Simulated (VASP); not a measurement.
# Ba2C3 (R-3c) in VASP: single point with PBE

Aim: the single point of Ba2C3 with PBE.

Program: VASP 6.6.1. These are calculated values, not measurements. Logs are shortened: lines on timing, memory, paths and dates and some standing lists are left out, and cuts for length are marked.

### Step 1. The cell of the first run

The structure is trigonal, space group R-3c (No. 167). Conventional cell: a = 6.098 Å, b = 6.098 Å, c = 20.181 Å, α = 90.00°, β = 90.00°, γ = 120.00°. Within 3.8 Å of Ba (site symmetry 3) lie 9 C at 2.86 to 3.65 Å and 3 Ba at 3.65 Å. Within 2.0 Å of C (site symmetry 2) lie 2 C at 1.47 Å.

### Step 2. Single point, PBE

INCAR reads:

```
PREC = Accurate
ENCUT = 520
EDIFF = 1E-6
ISMEAR = 0
SIGMA = 0.1
LREAL = F
LASPH = T
NELM = 60
ALGO = Normal
ISIF = 2
LWAVE = F
LCHARG = F
GGA = PE
NBANDS = 43
```

KPOINTS reads:

```
Automatic mesh
0
Gamma
  6 6 6
```

POSCAR reads:

```
Ba2C3
1.0
    3.0490770048      1.7603854295      6.7271516740
   -3.0490770048      1.7603854295      6.7271516740
    0.0000000000     -3.5207708590      6.7271516740
Ba C
4 6
Direct
    0.3925647730      0.3925647730      0.3925647730
    0.1074352270      0.1074352270      0.1074352270
    0.6074352270      0.6074352270      0.6074352270
    0.8925647730      0.8925647730      0.8925647730
    0.3895631888      0.1104368112      0.2500000000
    0.2500000000      0.3895631888      0.1104368112
    0.1104368112      0.2500000000      0.3895631888
    0.6104368112      0.8895631888      0.7500000000
    0.7500000000      0.6104368112      0.8895631888
    0.8895631888      0.7500000000      0.6104368112
```

Potentials or basis: VASP PAW PBE potentials, release 64 (Ba_sv, C).

Run with:

```
> cat potpaw_PBE.64/Ba_sv/POTCAR potpaw_PBE.64/C/POTCAR > POTCAR
> mpirun -np 1 vasp_std > vasp.out
```

OUTCAR:

```text
PREC = Accurate
   ENCUT = 520
   EDIFF = 1E-6
   ISMEAR = 0
   LREAL = F
   LASPH = T
   NELM = 60
   ISIF = 2
   GGA = PE

 ion  position               nearest neighbor table
   1  0.393  0.393  0.393-   9 2.86   8 2.86  10 2.86   7 3.00   6 3.00   5 3.00   2 3.65   2 3.65
                             2 3.65   3 4.26   3 4.26   3 4.26   3 4.34
   2  0.107  0.107  0.107-  10 2.86   8 2.86   9 2.86   6 3.00   7 3.00   5 3.00   1 3.65   1 3.65
                             1 3.65   4 4.26   4 4.26   4 4.26   4 4.34
   3  0.607  0.607  0.607-   6 2.86   5 2.86   7 2.86  10 3.00   9 3.00   8 3.00   4 3.65   4 3.65
                             4 3.65   1 4.26   1 4.26   1 4.26   1 4.34
   4  0.893  0.893  0.893-   7 2.86   5 2.86   6 2.86   9 3.00  10 3.00   8 3.00   3 3.65   3 3.65
                             3 3.65   2 4.26   2 4.26   2 4.26   2 4.34
   5  0.390  0.110  0.250-   6 1.47   7 1.47   4 2.86   3 2.86   2 3.00   1 3.00
   6  0.250  0.390  0.110-   7 1.47   5 1.47   3 2.86   4 2.86   2 3.00   1 3.00
   7  0.110  0.250  0.390-   6 1.47   5 1.47   4 2.86   3 2.86   1 3.00   2 3.00
   8  0.610  0.890  0.750-   9 1.47  10 1.47   1 2.86   2 2.86   4 3.00   3 3.00
   9  0.750  0.610  0.890-  10 1.47   8 1.47   1 2.86   2 2.86   4 3.00   3 3.00
  10  0.890  0.750  0.610-   9 1.47   8 1.47   2 2.86   1 2.86   3 3.00   4 3.00

  LATTYP: Found a trigonal (rhomboedric) cell.
 ALAT       =     7.5927858581
 COS(alpha) =     0.6774741875

  Lattice vectors:

 A1 = (   3.0490770048,   1.7603854295,   6.7271516740)
 A2 = (  -3.0490770048,   1.7603854295,   6.7271516740)
 A3 = (   0.0000000000,  -3.5207708590,   6.7271516740)

Analysis of symmetry for initial positions (statically):
=====================================================================
 Subroutine PRICEL returns:
 Original cell was already a primitive cell.

 Routine SETGRP: Setting up the symmetry group for a
 trigonal (rhombohedral) supercell.

 Subroutine GETGRP returns: Found 12 space group operations
 (whereof  6 operations were pure point group operations)
 out of a pool of 12 trial point group operations.

The static configuration has the point symmetry S_6 .
 The point group associated with its full space group is D_3d.

Analysis of symmetry for dynamics (positions and initial velocities):
=====================================================================
 Subroutine PRICEL returns:
 Original cell was already a primitive cell.

 Routine SETGRP: Setting up the symmetry group for a
 trigonal (rhombohedral) supercell.

 Subroutine GETGRP returns: Found 12 space group operations
 (whereof  6 operations were pure point group operations)
 out of a pool of 12 trial point group operations.

The dynamic configuration has the point symmetry S_6 .
 The point group associated with its full space group is D_3d.

 Subroutine INISYM returns: Found 12 space group operations
 (whereof  6 operations are pure point group operations),
 and found     1 'primitive' translations

----------------------------------------------------------------------------------------

                                     Primitive cell

  volume of cell :     216.6500

  direct lattice vectors                    reciprocal lattice vectors
     3.049077005  1.760385430  6.727151674     0.163984051  0.094676236  0.049550441
    -3.049077005  1.760385430  6.727151674    -0.163984051  0.094676236  0.049550441
     0.000000000 -3.520770859  6.727151674     0.000000000 -0.189352472  0.049550441

  length of vectors
     7.592785858  7.592785858  7.592785858     0.195728396  0.195728396  0.195728396

  position of ions in fractional coordinates (direct lattice)
     0.392564773  0.392564773  0.392564773
     0.107435227  0.107435227  0.107435227
     0.607435227  0.607435227  0.607435227
     0.892564773  0.892564773  0.892564773
     0.389563189  0.110436811  0.250000000
     0.250000000  0.389563189  0.110436811
     0.110436811  0.250000000  0.389563189
     0.610436811  0.889563189  0.750000000
     0.750000000  0.610436811  0.889563189
     0.889563189  0.750000000  0.610436811

  ion indices of the primitive-cell ions
   primitive index   ion index
                 1           1
                 2           2
                 3           3
                 4           4
                 5           5
                 6           6
                 7           7
                 8           8
                 9           9
                10          10

----------------------------------------------------------------------------------------

 KPOINTS: Automatic mesh

Automatic generation of k-mesh.
 Grid dimensions read from file:
 generate k-points for:    6    6    6

 Generating k-lattice:

  Cartesian coordinates                     Fractional coordinates (reciprocal lattice)
     0.027330675  0.015779373  0.008258407     0.166666667 -0.000000000 -0.000000000
    -0.027330675  0.015779373  0.008258407    -0.000000000  0.166666667 -0.000000000
     0.000000000 -0.031558745  0.008258407    -0.000000000 -0.000000000  0.166666667

  Length of vectors
     0.032621399  0.032621399  0.032621399

  Shift w.r.t. Gamma in fractional coordinates (k-lattice)
     0.000000000  0.000000000  0.000000000

 Subroutine IBZKPT returns following result:
 ===========================================

 Found     32 irreducible k-points:

 Following reciprocal coordinates:
            Coordinates               Weight
  0.000000  0.000000  0.000000      1.000000
  0.166667  0.000000  0.000000      6.000000
  0.333333  0.000000  0.000000      6.000000
  0.500000  0.000000  0.000000      3.000000
  0.166667  0.166667  0.000000      6.000000
  0.333333  0.166667  0.000000     12.000000
[... 16 lines left out ...]
  0.500000  0.500000  0.166667      6.000000
 -0.333333  0.500000  0.166667     12.000000
 [... further k-points ...]
   k-points           NKPTS =     32   k-points in BZ     NKDIM =     32   number of bands    NBANDS=     43
   number of dos      NEDOS =    301   number of ions     NIONS =     10
   total plane-waves  NPLWV = 175616
   dimension x,y,z NGX =    56 NGY =   56 NGZ =   56
   dimension x,y,z NGXF=   112 NGYF=  112 NGZF=  112
   ions per type =               4   6
   NGX,Y,Z   is equivalent  to a cutoff of  12.26, 12.26, 12.26 a.u.
   NGXF,Y,Z  is equivalent  to a cutoff of  24.52, 24.52, 24.52 a.u.
 SYSTEM =  unknown system
   PREC   = accura    normal or accurate (medium, high low for compatibility)
   ISTART =      0    job   : 0-new  1-cont  2-samecut
   ICHARG =      2    charge: 1-file 2-atom 10-const
   ISPIN  =      1    spin polarized calculation?
   LNONCOLLINEAR =      F non collinear calculations
   LSORBIT =      F    spin-orbit coupling
   LASPH  =      T    aspherical Exc in radial PAW
   ENCUT  =  520.0 eV  38.22 Ry    6.18 a.u.  14.12 14.12 14.12*2*pi/ulx,y,z
   NELM   =     60;   NELMIN=  2; NELMDL= -5     # of ELM steps
   EDIFF  = 0.1E-05   stopping-criterion for ELM
   LREAL  =      F    real-space projection
   EDIFFG = 0.1E-04   stopping-criterion for IOM
   NSW    =      0    number of steps for IOM
   IBRION =     -1    ionic relax: 0-MD 1-quasi-New 2-CG
   NFREE  =      0    steps in history (QN), initial steepest desc. (CG)
   ISIF   =      2    stress and relaxation
   ISYM   =      2    0-nonsym 1-usesym 2-fastsym
   POTIM  = 0.5000    time-step for ionic-motion
   TEBEG  =    0.0;   TEEND  =   0.0 temperature during run
   PSTRESS=    0.0 pullay stress
   NELECT =      64.0000    total number of electrons
   NUPDOWN=      -1.0000    fix difference up-down
   EMIN   =  10.00;   EMAX   =-10.00  energy-range for DOS
   EFERMI =   0.00;   METHOD = LEGACY
   ISMEAR =     0;   SIGMA  =   0.10  broadening in eV -4-tet -1-fermi 0-gaus
   EFERMI_NEDOS =   21; number of points for ismear=-14 and -15
   IALGO  =     38    algorithm
   IMIX   =      4    mixing-type and parameters
     AMIX     =   0.40;   BMIX     =  1.00
     AMIX_MAG =   1.60;   BMIX_MAG =  1.00
  volume/ion in A,a.u.               =      21.66       146.20
  Fermi-wavevector in a.u.,A,eV,Ry     =   1.090307  2.060381 16.174175  1.188768
  Thomas-Fermi vector in A             =   2.226528
   LORBIT       =      0    0 simple, 1 ext, 2 COOP (PROOUT), +10 PAW based schemes
   GGA     = PE    functional components
   LHFCALC =     F    Hartree Fock is set to
   AEXX    =    0.0000 exact exchange contribution
   IVDW    =     0    specifies the selected vdW correction
   LEPSILON=     F    determine dielectric tensor
   LRPA    =     F    only Hartree local field effects (RPA)
 non-spin polarized calculation
 Gauss-broadening in eV      SIGMA  =   0.10
  energy-cutoff  :      520.00
  volume of cell :      216.65
 maximum number of plane-waves:      5848
   NGX = 29   NGY = 29   NGZ = 29

 number of electron      63.9999999 magnetization

 Free energy of the ion-electron system (eV)
  ---------------------------------------------------
  ext. energy  EPLUGINS =         0.00000000
  ---------------------------------------------------
  free energy    TOTEN  =       -58.43792265 eV

  energy without entropy =      -58.41853234  energy(sigma->0) =      -58.42822750

 E-fermi :   3.5311     XC(G=0):  -9.2049

 val. band max:        3.5228319702   @ k =  -0.3333   0.1667   0.1667
 cond. band min:       3.5336137630   @ k =   0.1667   0.1667   0.0000
 fundamental gap:      0.0107817928
 Fermi energy:         3.5310501790

 k-point     1 :       0.0000    0.0000    0.0000
  band No.  band energies     occupation
      1     -24.5445      2.00000
      2     -24.4679      2.00000
      3     -24.3038      2.00000
      4     -24.2662      2.00000
      5     -14.2685      2.00000
      6     -14.1915      2.00000
[... 35 lines left out ...]
     42       6.5825      0.00000
     43       7.2723      0.00000
[... 1017 lines left out ...]
      3     -24.3640      2.00000
      4     -24.3579      2.00000
      5     -14.2878      2.00000
      6     -14.2694      2.00000
[... 35 lines left out ...]
     42       7.1327      0.00000
     43       7.2644      0.00000

 [... further k-points ...]

------------------------ aborting loop because EDIFF is reached ----------------------------------------

  FORCE on cell =-STRESS in cart. coord.  units (eV):
  Direction    XX          YY          ZZ          XY          YZ          ZX
  --------------------------------------------------------------------------------------
  -------------------------------------------------------------------------------------
  Total        1.4945925      1.4945925      0.9226392      0.0000000      0.0000000      0.0000000
  in kB       11.0528623     11.0528623      6.8231334      0.0000000      0.0000000      0.0000000
  external PRESSURE =       9.6429527 kB  Pullay stress =       0.0000000 kB

 VOLUME and BASIS-vectors are now :
 -----------------------------------------------------------------------------
  energy-cutoff  :      520.00
  volume of cell :      216.65
      direct lattice vectors                 reciprocal lattice vectors
     3.049077005  1.760385430  6.727151674     0.163984051  0.094676236  0.049550441
    -3.049077005  1.760385430  6.727151674    -0.163984051  0.094676236  0.049550441
     0.000000000 -3.520770859  6.727151674     0.000000000 -0.189352472  0.049550441

 POSITION                                       TOTAL-FORCE (eV/Angst)
 -----------------------------------------------------------------------------------
      0.00000      0.00000      7.92253         0.000000      0.000000     -0.003481
      0.00000      0.00000      2.16820         0.000000      0.000000      0.003481
      0.00000      0.00000     12.25893         0.000000      0.000000      0.003481
      0.00000      0.00000     18.01326         0.000000      0.000000     -0.003481
      0.85108      0.00000      5.04536         0.040092      0.000000      0.000000
     -0.42554      0.73706      5.04536        -0.020046      0.034721     -0.000000
     -0.42554     -0.73706      5.04536        -0.020046     -0.034721     -0.000000
     -0.85108      0.00000     15.13609        -0.040092      0.000000     -0.000000
      0.42554     -0.73706     15.13609         0.020046     -0.034721     -0.000000
      0.42554      0.73706     15.13609         0.020046      0.034721     -0.000000
 -----------------------------------------------------------------------------------
    total drift:                                0.000000      0.000000     -0.000000

  FREE ENERGIE OF THE ION-ELECTRON SYSTEM (eV)
  ---------------------------------------------------
  free  energy   TOTEN  =       -58.4379226497 eV

  energy  without entropy=      -58.4185323437  energy(sigma->0) =      -58.42822750
```

Run time: 4.4 min. Hardware: 1 thread of AMD EPYC 9R45 (Zen 5), shared host; peak memory 0.51 GiB.

What came out:

```yaml
Free_energy: -58.4379 eV
Pressure: 1.0 GPa
Largest_force: 0.040 eV/Å
Band_gap_on_the_k_mesh: zero (bands 32 and 33 overlap by 0.21 eV)
```

Forces on the atoms (eV/Å):
```
Ba   0.000  0.000 -0.003
Ba   0.000  0.000  0.003
Ba   0.000  0.000  0.003
Ba   0.000  0.000 -0.003
C    0.040  0.000  0.000
C   -0.020  0.035  0.000
C   -0.020 -0.035  0.000
C   -0.040  0.000  0.000
C    0.020 -0.035  0.000
C    0.020  0.035  0.000
```

Stress tensor (GPa, compression positive):
```
1.11 0.00 0.00
0.00 1.11 0.00
0.00 0.00 0.68
```

Caveat: spin-orbit coupling is left out, which moves the levels of the heavy elements.
